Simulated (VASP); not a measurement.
# CaO (Fm-3m) in VASP: further runs, part 2 of 2

VASP 6.6.1.

## Step 5: Elastic constants, LDA

This run uses another cell than the first one, of 12.67 Å³/atom.

Contents of INCAR:

```
ALGO = Normal
EDIFF = 1E-8
ENCUT = 600
IBRION = 6
ISIF = 3
ISMEAR = 0
LASPH = T
LCHARG = F
LREAL = F
LWAVE = F
NBANDS = 15
NELM = 80
NFREE = 2
NSW = 1
POTIM = 0.015
PREC = Accurate
SIGMA = 0.01
```

Contents of KPOINTS:

```
k-points
0
Gamma
  8 8 8
```

Contents of POSCAR:

```
CaO
1.0
    0.0000000000      2.3312021577      2.3312021577
    2.3312021577      0.0000000000      2.3312021577
    2.3312021577      2.3312021577      0.0000000000
Ca O
1 1
Direct
    0.0000000000      0.0000000000      0.0000000000
    0.5000000000      0.5000000000      0.5000000000
```

Potentials or basis: VASP PAW LDA potentials, release 64 (Ca_sv, O).

The run is started by

```console
cat potpaw_LDA.64/Ca_sv/POTCAR potpaw_LDA.64/O/POTCAR > POTCAR
mpirun -np 1 vasp_std > vasp.out
```

OUTCAR:

```text
EDIFF = 1E-8
   ENCUT = 600
   IBRION = 6
   ISIF = 3
   ISMEAR = 0
   LASPH = T
   LREAL = F
   NELM = 80
   NFREE = 2
   NSW = 1
   POTIM = 0.015
   PREC = Accurate

 ion  position               nearest neighbor table
   1  0.000  0.000  0.000-   2 2.33   2 2.33   2 2.33   2 2.33   2 2.33   2 2.33
   2  0.500  0.500  0.500-   1 2.33   1 2.33   1 2.33   1 2.33   1 2.33   1 2.33

  LATTYP: Found a face centered cubic cell.
 ALAT       =     4.6624043154

  Lattice vectors:

 A1 = (   0.0000000000,   2.3312021577,   2.3312021577)
 A2 = (   2.3312021577,   0.0000000000,   2.3312021577)
 A3 = (   2.3312021577,   2.3312021577,   0.0000000000)

Analysis of symmetry for initial positions (statically):
=====================================================================
 Subroutine PRICEL returns:
 Original cell was already a primitive cell.

 Routine SETGRP: Setting up the symmetry group for a
 face centered cubic supercell.

 Subroutine GETGRP returns: Found 48 space group operations
 (whereof 48 operations were pure point group operations)
 out of a pool of 48 trial point group operations.

The static configuration has the point symmetry O_h .

Analysis of symmetry for dynamics (positions and initial velocities):
=====================================================================
 Subroutine PRICEL returns:
 Original cell was already a primitive cell.
[... 798 lines left out ...]
  in kB       50.0172234     49.5025635     49.5025635      0.0000000     -0.0000000      0.0000000
  external PRESSURE =      49.6741168 kB  Pullay stress =       0.0000000 kB
[... 17 lines left out ...]
  FREE ENERGIE OF THE ION-ELECTRON SYSTEM (eV)
  ---------------------------------------------------
  free  energy   TOTEN  =       -14.2079365435 eV

  energy  without entropy=      -14.2079365435  energy(sigma->0) =      -14.20793654

 INTERNAL STRAIN TENSORS FROM STRAINED CELLS
 ============================================

 INTERNAL STRAIN TENSOR FOR ION    1 for displacements in x,y,z  (eV/Angst):
          X           Y           Z          XY          YZ          ZX
  --------------------------------------------------------------------------------
  x     0.00000    -0.00000     0.00000     0.00000     0.00000     0.00000
  y     0.00000     0.00000    -0.00000    -0.00000     0.00000    -0.00000
  z    -0.00000    -0.00000    -0.00000     0.00000     0.00000     0.00000

 INTERNAL STRAIN TENSORS FROM DISPLACED ATOMS
 ============================================

 INTERNAL STRAIN TENSOR FOR ION    1 for displacements in x,y,z  (eV/Angst):
          X           Y           Z          XY          YZ          ZX
  --------------------------------------------------------------------------------
  x     0.00000     0.00000     0.00000     0.00000     0.00000     0.00000
  y     0.00000     0.00000     0.00000     0.00000     0.00000     0.00000
  z     0.00000     0.00000     0.00000     0.00000     0.00000     0.00000

 INTERNAL STRAIN TENSOR FOR ION    2 for displacements in x,y,z  (eV/Angst):
          X           Y           Z          XY          YZ          ZX
  --------------------------------------------------------------------------------
  x     0.00000     0.00000     0.00000     0.00000     0.00000     0.00000
  y     0.00000     0.00000     0.00000     0.00000     0.00000     0.00000
  z     0.00000     0.00000     0.00000     0.00000     0.00000     0.00000

 Eigenvectors and eigenvalues of the dynamical matrix
 ----------------------------------------------------

   1 f  =    9.602867 THz    60.336592 2PiTHz  320.317157 cm-1    39.714248 meV
             X         Y         Z           dx          dy          dz
      0.000000  0.000000  0.000000     0.000000    0.534432    0.000000
      2.331202  2.331202  2.331202     0.000000   -0.845211    0.000000
[... 21 lines left out ...]
   6 f/i=    0.003199 THz     0.020099 2PiTHz    0.106703 cm-1     0.013230 meV
             X         Y         Z           dx          dy          dz
      0.000000  0.000000  0.000000     0.000000    0.000000    0.845211
      2.331202  2.331202  2.331202     0.000000    0.000000    0.534432

--------------------------------------------------------------------------------------------------------

 ELASTIC MODULI CONTR FROM IONIC RELAXATION (kBar)
 Direction    XX          YY          ZZ          XY          YZ          ZX
 --------------------------------------------------------------------------------
 XX           0.0000      0.0000      0.0000      0.0000      0.0000      0.0000
 YY           0.0000      0.0000      0.0000      0.0000      0.0000      0.0000
 ZZ           0.0000      0.0000      0.0000      0.0000      0.0000      0.0000
 XY           0.0000      0.0000      0.0000      0.0000      0.0000      0.0000
 YZ           0.0000      0.0000      0.0000      0.0000      0.0000      0.0000
 ZX           0.0000      0.0000      0.0000      0.0000      0.0000      0.0000
 --------------------------------------------------------------------------------

 TOTAL ELASTIC MODULI (kBar)
 Direction    XX          YY          ZZ          XY          YZ          ZX
 --------------------------------------------------------------------------------
 XX        3061.5384    646.4848    646.4848     -0.0000      0.0000      0.0000
 YY         646.4848   3061.5384    646.4848      0.0000     -0.0000      0.0000
 ZZ         646.4848    646.4848   3061.5384      0.0000      0.0000     -0.0000
 XY          -0.0000      0.0000      0.0000    789.2388     -0.0000      0.0000
 YZ           0.0000     -0.0000      0.0000     -0.0000    789.2388      0.0000
 ZX           0.0000      0.0000     -0.0000      0.0000      0.0000    789.2388
 --------------------------------------------------------------------------------
```

It took 8.1 min on 1 thread of Oxide Virtual Turin-like, shared host; peak memory 0.22 GiB.

What came out:

* Elastic constants C11, C12, C44: 311, 70, 79 GPa
* Voigt bulk modulus: 150 GPa
* Highest phonon frequency at Γ, LO-TO splitting left out: 320 cm⁻¹

Phonon frequencies in cm⁻¹ (negative: imaginary):
| q point | frequencies |
| --- | --- |
| (0.000, 0.000, 0.000) | 0 0 0 320 320 320 |

Elastic tensor in Voigt notation (GPa, in the Cartesian axes of the cell as first typed):
```
311  70  70   0   0   0
 70 311  70   0   0   0
 70  70 311   0   0   0
  0   0   0  79   0   0
  0   0   0   0  79   0
  0   0   0   0   0  79
```

Clamped-ion elastic tensor (GPa):
```
311  70  70   0   0   0
 70 311  70   0   0   0
 70  70 311   0   0   0
  0   0   0  79   0   0
  0   0   0   0  79   0
  0   0   0   0   0  79
```

Note on the elastic constants: the cell is under a pressure of 5.0 GPa, the mean of the first three numbers on the first "in kB" line of OUTCAR. That line isn't among those quoted here. By the convention of its IBRION = 6 tables, VASP leaves the pressure out of the nine constants of the upper-left block (C11, C12, …, C33). The slopes of stress against strain, which give the moduli and decide stability, include it. So 5.0 GPa was added to those nine, and the others, such as C44, are unchanged. That makes C11 311 GPa in place of 306, and the Voigt bulk modulus 150 GPa in place of 145. The table in the OUTCAR excerpt is as VASP printed it.

Caveat: the cell is under stress, which shifts elastic constants.

## Step 6: Elastic constants, LDA

This run uses another cell than the first one, of 12.85 Å³/atom.

Contents of INCAR:

```
SYSTEM = CaO
PREC     = Accurate       ! precision mode
ENCUT    = 600            ! plane-wave cutoff, eV
EDIFF    = 1E-8           ! SCF threshold, eV
ISMEAR   = 0              ! smearing method
SIGMA    = 0.01           ! smearing width, eV
LREAL    = .FALSE.        ! projectors in reciprocal space
LASPH    = .TRUE.         ! aspherical terms in the spheres
NELM     = 100            ! most SCF steps
ALGO     = Normal         ! electronic algorithm
ISIF     = 3              ! what is computed and relaxed
LWAVE    = .FALSE.        ! write WAVECAR
LCHARG   = .TRUE.         ! write CHGCAR
NBANDS   = 15             ! bands
IBRION   = 6              ! ionic algorithm
NFREE    = 2            
POTIM    = 0.015          ! step
NSW      = 1              ! ionic steps
```

Contents of KPOINTS:

```
Automatic mesh
0
G
  8 8 8
  0 0 0
```

Contents of POSCAR:

```
CaO
1.0
    0.0000000000      2.3421675944      2.3421675944
    2.3421675944      0.0000000000      2.3421675944
    2.3421675944      2.3421675944      0.0000000000
Ca O
1 1
Direct
    0.0000000000      0.0000000000      0.0000000000
    0.5000000000      0.5000000000      0.5000000000
```

Potentials or basis: VASP PAW LDA potentials, release 64 (Ca_sv, O).

The run is started by

```console
cat potpaw_LDA.64/Ca_sv/POTCAR potpaw_LDA.64/O/POTCAR > POTCAR
mpirun -np 1 vasp_std > vasp.out
```

OUTCAR:

```text
SYSTEM = CaO
   PREC = Accurate
   ENCUT = 600
   EDIFF = 1E-8
   ISMEAR = 0
   LREAL = .FALSE.
   LASPH = .TRUE.
   NELM = 100
   ISIF = 3
   IBRION = 6
   NFREE = 2
   POTIM = 0.015
   NSW = 1

 ion  position               nearest neighbor table
   1  0.000  0.000  0.000-   2 2.34   2 2.34   2 2.34   2 2.34   2 2.34   2 2.34
   2  0.500  0.500  0.500-   1 2.34   1 2.34   1 2.34   1 2.34   1 2.34   1 2.34

  LATTYP: Found a face centered cubic cell.
 ALAT       =     4.6843351888

  Lattice vectors:

 A1 = (   0.0000000000,   2.3421675944,   2.3421675944)
 A2 = (   2.3421675944,   0.0000000000,   2.3421675944)
 A3 = (   2.3421675944,   2.3421675944,   0.0000000000)

Analysis of symmetry for initial positions (statically):
=====================================================================
[... 855 lines left out ...]
  x     0.00000     0.00000     0.00000     0.00000     0.00000     0.00000
  y     0.00000     0.00000     0.00000     0.00000     0.00000     0.00000
  z     0.00000     0.00000     0.00000     0.00000     0.00000     0.00000

 INTERNAL STRAIN TENSOR FOR ION    2 for displacements in x,y,z  (eV/Angst):
          X           Y           Z          XY          YZ          ZX
  --------------------------------------------------------------------------------
  x     0.00000     0.00000     0.00000     0.00000     0.00000     0.00000
  y     0.00000     0.00000     0.00000     0.00000     0.00000     0.00000
  z     0.00000     0.00000     0.00000     0.00000     0.00000     0.00000

 Eigenvectors and eigenvalues of the dynamical matrix
 ----------------------------------------------------

   1 f  =    9.289220 THz    58.365888 2PiTHz  309.855015 cm-1    38.417108 meV
             X         Y         Z           dx          dy          dz
      0.000000  0.000000  0.000000    -0.516267   -0.138468   -0.000000
      2.342168  2.342168  2.342168     0.816309    0.218941    0.000000
[... 21 lines left out ...]
   6 f/i=    0.003988 THz     0.025057 2PiTHz    0.133025 cm-1     0.016493 meV
             X         Y         Z           dx          dy          dz
      0.000000  0.000000  0.000000    -0.052744    0.843513   -0.000000
      2.342168  2.342168  2.342168    -0.033358    0.533472    0.000000

--------------------------------------------------------------------------------------------------------

 ELASTIC MODULI CONTR FROM IONIC RELAXATION (kBar)
 Direction    XX          YY          ZZ          XY          YZ          ZX
 --------------------------------------------------------------------------------
 XX           0.0000      0.0000      0.0000      0.0000      0.0000      0.0000
 YY           0.0000      0.0000      0.0000      0.0000      0.0000      0.0000
 ZZ           0.0000      0.0000      0.0000      0.0000      0.0000      0.0000
 XY           0.0000      0.0000      0.0000      0.0000      0.0000      0.0000
 YZ           0.0000      0.0000      0.0000      0.0000      0.0000      0.0000
 ZX           0.0000      0.0000      0.0000      0.0000      0.0000      0.0000
 --------------------------------------------------------------------------------

 TOTAL ELASTIC MODULI (kBar)
 Direction    XX          YY          ZZ          XY          YZ          ZX
 --------------------------------------------------------------------------------
 XX        2880.1888    635.5788    635.5788      0.0000     -0.0000      0.0000
 YY         635.5788   2880.1888    635.5788     -0.0000     -0.0000     -0.0000
 ZZ         635.5788    635.5788   2880.1888     -0.0000     -0.0000      0.0000
 XY           0.0000     -0.0000     -0.0000    789.9084      0.0000     -0.0000
 YZ          -0.0000     -0.0000     -0.0000      0.0000    789.9084      0.0000
 ZX           0.0000     -0.0000      0.0000     -0.0000      0.0000    789.9084
 --------------------------------------------------------------------------------
```

Run time: 5.2 min. Hardware: 1 thread of Oxide Virtual Turin-like, shared host; peak memory 0.22 GiB.

Results:

| Property | Result |
| --- | --- |
| Elastic constants C11, C12, C44 | 291, 66, 79 GPa |
| Voigt bulk modulus | 141 GPa |
| Highest phonon frequency at Γ, LO-TO splitting left out | 310 cm⁻¹ |

Phonon frequencies in cm⁻¹ (negative: imaginary):
```csv
q point,frequencies
"(0.000, 0.000, 0.000)",0 0 0 310 310 310
```

Elastic tensor in Voigt notation (GPa, in the Cartesian axes of the cell as first typed):
```
291  66  66   0   0   0
 66 291  66   0   0   0
 66  66 291   0   0   0
  0   0   0  79   0   0
  0   0   0   0  79   0
  0   0   0   0   0  79
```

Clamped-ion elastic tensor (GPa):
```
291  66  66   0   0   0
 66 291  66   0   0   0
 66  66 291   0   0   0
  0   0   0  79   0   0
  0   0   0   0  79   0
  0   0   0   0   0  79
```

Note on the elastic constants: here the cell is under a pressure of 2.9 GPa, so 2.9 GPa was added to the nine constants of the upper-left block (C11, C12, …, C33). That makes C11 291 GPa in place of 288, and the Voigt bulk modulus 141 GPa in place of 138. The table in the OUTCAR excerpt is as VASP printed it.

Caveat: the cell is under stress, which shifts elastic constants.
